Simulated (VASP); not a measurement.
The system is SnO2, a slab with vacuum.

```
Sn O
1.0
     3.18893    0.00000    0.00000
    -1.59447    2.76170    0.00000
     0.00000    0.00000   28.53365
Sn O
1 2
Direct
  0.00000 0.00000 0.31542
  0.33333 0.66667 0.35015
  0.66667 0.33333 0.28068
```

Base run:

* Program: VASP 6.6.1
* Functional: r2SCAN
* Potentials or basis: VASP PAW PBE potentials, release 64 (Sn_d, O)
* Cutoff: 520 eV
* k mesh: 12 × 12 × 1
* Occupations: gaussian, width 0.01 eV
* Spin: no spin polarisation

Its results: band gap on the k mesh 3.43 eV, indirect (least direct gap 4.08 eV); largest force 0.089 eV/Å.

The run is repeated on the same cell with these changes: functional from r2SCAN to PBE; occupations from gaussian, width 0.01 eV to fermi-dirac, width 0.02 eV. What comes out?

Band gap on the k mesh 2.85 eV, indirect (least direct gap 3.50 eV); largest force 0.594 eV/Å.

Caveats: spin-orbit coupling is left out, which moves the levels of the heavy elements; the PAW data sets were made with another functional, which shifts forces and pressure a little (some runs).

A k mesh can miss the band edges.

Wall times with 3 atoms in the input: PBE single point, 81 s; r2SCAN single point, 4.2 min. They ran on one MPI rank of Intel Xeon 6975P-C (Granite Rapids). Launch command: `mpirun -np 1 vasp_std > vasp.out`. This isn't a like-for-like benchmark. The hosts were shared with other jobs.
